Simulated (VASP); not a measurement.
# Pb8N in VASP: a series of runs

Pb8N is run at these levels: PBE; tasks: single point.

Program: VASP 6.6.1. These are calculated values, not measurements. Logs are shortened: lines on timing, memory, paths and dates and some standing lists are left out, and cuts for length are marked.

### Step 1. The cell of the first run

The cell holds a slab with vacuum, 9 atoms: a = 7.130 Å, b = 7.130 Å, c = 18.123 Å, α = 90.00°, β = 90.00°, γ = 120.00°.

### Step 2. Single point, PBE

File INCAR:

```
SYSTEM = Pb8N
ALGO = Normal
DIPOL = 0.5 0.5 0.309
EDIFF = 1E-6
ENCUT = 520
GGA = PE
GGA_COMPAT = .False.
IDIPOL = 3
ISIF = 2
ISMEAR = 0
LASPH = .True.
LCHARG = .False.
LDIPOL = .True.
LREAL = .False.
LWAVE = .False.
NBANDS = 68
NELM = 120
NELMDL = -8
PREC = Accurate
SIGMA = 0.1
```

File KPOINTS:

```
k-points
0
Gamma
  6 6 1
  0 0 0
```

File POSCAR:

```
Pb8N
1.0
    7.1295023335      0.0000000000      0.0000000000
   -3.5647511668      6.1743301372      0.0000000000
    0.0000000000      0.0000000000     18.1234889141
Pb N
8 1
Direct
    0.3333333333      0.1666666667      0.2207080557
    0.3333333333      0.6666666667      0.2207080557
    0.8333333333      0.1666666667      0.2207080557
    0.8333333333      0.6666666667      0.2207080557
    0.1666666667      0.3333333333      0.3654643400
    0.1666666667      0.8333333333      0.3654643400
    0.6666666667      0.3333333333      0.3654643400
    0.6666666667      0.8333333333      0.3654643400
    0.2500000000      0.6666666667      0.4369367912
```

Potentials or basis: VASP PAW PBE potentials, release 64 (Pb_d, N).

The run is started by

```bash
> cat potpaw_PBE.64/Pb_d/POTCAR potpaw_PBE.64/N/POTCAR > POTCAR
> mpirun -np 1 vasp_std > vasp.out
```

OUTCAR:

```text
SYSTEM = Pb8N
   EDIFF = 1E-6
   ENCUT = 520
   GGA = PE
   ISIF = 2
   ISMEAR = 0
   LASPH = .True.
   LREAL = .False.
   NELM = 120
   NELMDL = -8
   PREC = Accurate

 ion  position               nearest neighbor table
   1  0.333  0.167  0.221-   5 3.33   7 3.33   6 3.33   3 3.56   3 3.56   4 3.56   4 3.56   2 3.56
                             2 3.56
   2  0.333  0.667  0.221-   6 3.33   8 3.33   5 3.33   4 3.56   4 3.56   3 3.56   3 3.56   1 3.56
                             1 3.56
   3  0.833  0.167  0.221-   7 3.33   5 3.33   8 3.33   1 3.56   1 3.56   2 3.56   2 3.56   4 3.56
                             4 3.56
   4  0.833  0.667  0.221-   8 3.33   6 3.33   7 3.33   2 3.56   2 3.56   1 3.56   1 3.56   3 3.56
                             3 3.56
   5  0.167  0.333  0.365-   9 2.50   1 3.33   3 3.33   2 3.33   7 3.56   7 3.56   8 3.56   8 3.56
                             6 3.56   6 3.56
   6  0.167  0.833  0.365-   9 2.04   2 3.33   4 3.33   1 3.33   8 3.56   8 3.56   7 3.56   7 3.56
                             5 3.56   5 3.56
   7  0.667  0.333  0.365-   3 3.33   1 3.33   4 3.33   5 3.56   5 3.56   6 3.56   6 3.56   8 3.56
                             8 3.56
   8  0.667  0.833  0.365-   9 2.90   4 3.33   2 3.33   3 3.33   6 3.56   6 3.56   5 3.56   5 3.56
                             7 3.56   7 3.56
   9  0.250  0.667  0.437-   6 2.04   5 2.50   8 2.90

  LATTYP: Found a hexagonal cell.
 ALAT       =     7.1295023335
 C/A-ratio  =     2.5420412346

  Lattice vectors:

 A1 = (   7.1295023335,   0.0000000000,   0.0000000000)
 A2 = (  -3.5647511668,   6.1743301372,   0.0000000000)
 A3 = (   0.0000000000,   0.0000000000,  18.1234889141)

Analysis of symmetry for initial positions (statically):
=====================================================================
 Subroutine PRICEL returns:
 Original cell was already a primitive cell.

 Routine SETGRP: Setting up the symmetry group for a
 hexagonal supercell.

 Subroutine GETGRP returns: Found  1 space group operations
 (whereof  1 operations were pure point group operations)
 out of a pool of 24 trial point group operations.

The static configuration has the point symmetry C_1 .

Analysis of symmetry for dynamics (positions and initial velocities):
=====================================================================
 Subroutine PRICEL returns:
 Original cell was already a primitive cell.

 Routine SETGRP: Setting up the symmetry group for a
 hexagonal supercell.

 Subroutine GETGRP returns: Found  1 space group operations
 (whereof  1 operations were pure point group operations)
 out of a pool of 24 trial point group operations.

The dynamic configuration has the point symmetry C_1 .

 Subroutine INISYM returns: Found  1 space group operations
 (whereof  1 operations are pure point group operations),
 and found     1 'primitive' translations

----------------------------------------------------------------------------------------

                                     Primitive cell

  volume of cell :     797.7942

  direct lattice vectors                    reciprocal lattice vectors
     7.129502333  0.000000000  0.000000000     0.140262245  0.080980445  0.000000000
    -3.564751167  6.174330137  0.000000000     0.000000000  0.161960889  0.000000000
     0.000000000  0.000000000 18.123488914     0.000000000  0.000000000  0.055177014

  length of vectors
     7.129502333  7.129502334 18.123488914     0.161960889  0.161960889  0.055177014

  position of ions in fractional coordinates (direct lattice)
     0.333333333  0.166666667  0.220708056
     0.333333333  0.666666667  0.220708056
     0.833333333  0.166666667  0.220708056
     0.833333333  0.666666667  0.220708056
     0.166666667  0.333333333  0.365464340
     0.166666667  0.833333333  0.365464340
     0.666666667  0.333333333  0.365464340
     0.666666667  0.833333333  0.365464340
     0.250000000  0.666666667  0.436936791

  ion indices of the primitive-cell ions
   primitive index   ion index
                 1           1
                 2           2
                 3           3
                 4           4
                 5           5
                 6           6
                 7           7
                 8           8
                 9           9

----------------------------------------------------------------------------------------

 KPOINTS: k-points

Automatic generation of k-mesh.
 Grid dimensions read from file:
 generate k-points for:    6    6    1

 Generating k-lattice:

  Cartesian coordinates                     Fractional coordinates (reciprocal lattice)
     0.023377041  0.013496741  0.000000000     0.166666667  0.000000000  0.000000000
     0.000000000  0.026993482  0.000000000     0.000000000  0.166666667  0.000000000
     0.000000000  0.000000000  0.055177014     0.000000000  0.000000000  1.000000000

  Length of vectors
     0.026993482  0.026993482  0.055177014

  Shift w.r.t. Gamma in fractional coordinates (k-lattice)
     0.000000000  0.000000000  0.000000000

 Subroutine IBZKPT returns following result:
 ===========================================

 Found     20 irreducible k-points:

 Following reciprocal coordinates:
            Coordinates               Weight
  0.000000  0.000000  0.000000      1.000000
  0.166667  0.000000  0.000000      2.000000
  0.000000  0.166667  0.000000      2.000000
 -0.166667  0.166667  0.000000      2.000000
  0.333333 -0.000000  0.000000      2.000000
  0.000000  0.333333  0.000000      2.000000
[... 12 lines left out ...]
  0.500000 -0.166667  0.000000      2.000000
  0.333333  0.333333  0.000000      2.000000
   k-points           NKPTS =     20   k-points in BZ     NKDIM =     20   number of bands    NBANDS=     68
   number of dos      NEDOS =    301   number of ions     NIONS =      9
   total plane-waves  NPLWV = 408240
   dimension x,y,z NGX =    54 NGY =   54 NGZ =  140
   dimension x,y,z NGXF=   108 NGYF=  108 NGZF=  280
   ions per type =               8   1
   NGX,Y,Z   is equivalent  to a cutoff of  12.59, 12.59, 12.84 a.u.
   NGXF,Y,Z  is equivalent  to a cutoff of  25.18, 25.18, 25.68 a.u.
 SYSTEM =  Pb8N
   PREC   = accura    normal or accurate (medium, high low for compatibility)
   ISTART =      0    job   : 0-new  1-cont  2-samecut
   ICHARG =      2    charge: 1-file 2-atom 10-const
   ISPIN  =      1    spin polarized calculation?
   LNONCOLLINEAR =      F non collinear calculations
   LSORBIT =      F    spin-orbit coupling
   LASPH  =      T    aspherical Exc in radial PAW
   ENCUT  =  520.0 eV  38.22 Ry    6.18 a.u.  13.26 13.26 33.70*2*pi/ulx,y,z
   NELM   =    120;   NELMIN=  2; NELMDL= -8     # of ELM steps
   EDIFF  = 0.1E-05   stopping-criterion for ELM
   LREAL  =      F    real-space projection
   EDIFFG = 0.1E-04   stopping-criterion for IOM
   NSW    =      0    number of steps for IOM
   IBRION =     -1    ionic relax: 0-MD 1-quasi-New 2-CG
   NFREE  =      0    steps in history (QN), initial steepest desc. (CG)
   ISIF   =      2    stress and relaxation
   ISYM   =      2    0-nonsym 1-usesym 2-fastsym
   POTIM  = 0.5000    time-step for ionic-motion
   TEBEG  =    0.0;   TEEND  =   0.0 temperature during run
   PSTRESS=    0.0 pullay stress
   NELECT =     117.0000    total number of electrons
   NUPDOWN=      -1.0000    fix difference up-down
   EMIN   =  10.00;   EMAX   =-10.00  energy-range for DOS
   EFERMI =   0.00;   METHOD = LEGACY
   ISMEAR =     0;   SIGMA  =   0.10  broadening in eV -4-tet -1-fermi 0-gaus
   EFERMI_NEDOS =   21; number of points for ismear=-14 and -15
   IALGO  =     38    algorithm
   IMIX   =      4    mixing-type and parameters
     AMIX     =   0.40;   BMIX     =  1.00
     AMIX_MAG =   1.60;   BMIX_MAG =  1.00
  volume/ion in A,a.u.               =      88.64       598.20
  Fermi-wavevector in a.u.,A,eV,Ry     =   0.863323  1.631443 10.140777  0.745326
  Thomas-Fermi vector in A             =   1.981255
   LORBIT       =      0    0 simple, 1 ext, 2 COOP (PROOUT), +10 PAW based schemes
   GGA     = PE    functional components
   LHFCALC =     F    Hartree Fock is set to
   AEXX    =    0.0000 exact exchange contribution
   IVDW    =     0    specifies the selected vdW correction
   LEPSILON=     F    determine dielectric tensor
   LRPA    =     F    only Hartree local field effects (RPA)
 non-spin polarized calculation
 Gauss-broadening in eV      SIGMA  =   0.10
  energy-cutoff  :      520.00
  volume of cell :      797.79
 maximum number of plane-waves:     21505
 NGX is ok and might be reduce to    54

 number of electron     117.0000035 magnetization

 dipolmoment           0.000000      0.000000      0.236446 electrons x Angstroem

 Free energy of the ion-electron system (eV)
  ---------------------------------------------------
  ext. energy  EPLUGINS =         0.00000000
  ---------------------------------------------------
  free energy    TOTEN  =       -32.41790870 eV

  energy without entropy =      -32.40997524  energy(sigma->0) =      -32.41394197

 E-fermi :  -0.6689     XC(G=0):  -3.9811

 val. band max:       -0.7045412852   @ k =   0.3333   0.3333   0.0000
 cond. band min:      -0.5430562605   @ k =   0.0000   0.5000   0.0000
 fundamental gap:      0.1614850247
 Fermi energy:        -0.6689298667

 k-point     1 :       0.0000    0.0000    0.0000
  band No.  band energies     occupation
      1     -18.0064      2.00000
      2     -17.8363      2.00000
      3     -17.8316      2.00000
      4     -17.8199      2.00000
      5     -17.7726      2.00000
      6     -17.7656      2.00000
[... 60 lines left out ...]
     67       2.2029      0.00000
     68       2.7876      0.00000

 k-point     2 :       0.1667    0.0000    0.0000
  band No.  band energies     occupation
      1     -18.0028      2.00000
      2     -17.8232      2.00000
      3     -17.8184      2.00000
      4     -17.8145      2.00000
      5     -17.7682      2.00000
      6     -17.7612      2.00000
[... 60 lines left out ...]
     67       2.5035      0.00000
     68       2.8994      0.00000

 k-point     3 :       0.0000    0.1667    0.0000
  band No.  band energies     occupation
      1     -17.9984      2.00000
      2     -17.8270      2.00000
      3     -17.8227      2.00000
      4     -17.8073      2.00000
      5     -17.7702      2.00000
      6     -17.7612      2.00000
[... 1196 lines left out ...]
     67       1.8882      0.00000
     68       2.1778      0.00000

 k-point    20 :       0.3333    0.3333    0.0000
  band No.  band energies     occupation
      1     -17.9739      2.00000
      2     -17.7850      2.00000
      3     -17.7795      2.00000
      4     -17.7688      2.00000
      5     -17.7610      2.00000
      6     -17.7490      2.00000
[... 60 lines left out ...]
     67       2.1865      0.00000
     68       2.3102      0.00000

------------------------ aborting loop because EDIFF is reached ----------------------------------------

 vacuum level on the upper side and lower side of the slab       (xc-potential included)         0.423        -0.497

  FORCE on cell =-STRESS in cart. coord.  units (eV):
  Direction    XX          YY          ZZ          XY          YZ          ZX
  --------------------------------------------------------------------------------------
  -------------------------------------------------------------------------------------
  Total       -0.3674555     -1.2483802      3.3626995     -0.7398388     -1.3653277      1.0352020
  in kB       -0.7379458     -2.5070707      6.7531714     -1.4857879     -2.7419316      2.0789538
  external PRESSURE =       1.1693849 kB  Pullay stress =       0.0000000 kB

 VOLUME and BASIS-vectors are now :
 -----------------------------------------------------------------------------
  energy-cutoff  :      520.00
  volume of cell :      797.79
      direct lattice vectors                 reciprocal lattice vectors
     7.129502333  0.000000000  0.000000000     0.140262245  0.080980445  0.000000000
    -3.564751167  6.174330137  0.000000000     0.000000000  0.161960889  0.000000000
     0.000000000  0.000000000 18.123488914     0.000000000  0.000000000  0.055177014

 POSITION                                       TOTAL-FORCE (eV/Angst)
 -----------------------------------------------------------------------------------
      1.78238      1.02906      4.00000         0.309808      0.068344     -0.277551
     -0.00000      4.11622      4.00000         0.195119     -0.029969     -0.649032
      5.34713      1.02906      4.00000        -0.229374      0.175716     -0.180952
      3.56475      4.11622      4.00000         0.105607     -0.304450     -0.229151
      0.00000      2.05811      6.62349        -0.243904      0.580018      0.971489
     -1.78238      5.14528      6.62349        -1.165268      0.903925     -0.447792
      3.56475      2.05811      6.62349        -0.104218      0.050760      0.121932
      1.78238      5.14528      6.62349        -0.438766     -0.207655      0.695026
     -0.59413      4.11622      7.91882         1.570997     -1.236689     -0.003969
 -----------------------------------------------------------------------------------
    total drift:                               -0.000176      0.000094     -0.000274

  FREE ENERGIE OF THE ION-ELECTRON SYSTEM (eV)
  ---------------------------------------------------
  free  energy   TOTEN  =       -32.4179086981 eV

  energy  without entropy=      -32.4099752383  energy(sigma->0) =      -32.41394197

 vacuum level on the upper side and lower side of the slab         4.026         3.049
```

Run time: 67 min. Hardware: 1 thread of AMD EPYC 7R43 (Zen 3), shared host; peak memory 1.2 GiB.

Results:

- Free energy: -32.4179 eV
- Largest force: 1.999 eV/Å
- Band gap on the k mesh: zero (an odd number of electrons rules out a gap without spin polarisation)

Forces on the atoms (eV/Å):
```
Pb   0.310  0.068 -0.278
Pb   0.195 -0.030 -0.649
Pb  -0.229  0.176 -0.181
Pb   0.106 -0.304 -0.229
Pb  -0.244  0.580  0.971
Pb  -1.165  0.904 -0.448
Pb  -0.104  0.051  0.122
Pb  -0.439 -0.208  0.695
N    1.571 -1.237 -0.004
```

Caveat: spin-orbit coupling is left out, which moves the levels of the heavy elements.

(Continued in part 2 of 2.)

The gap in the log of VASP goes by the Fermi energy; the results here count the filled bands.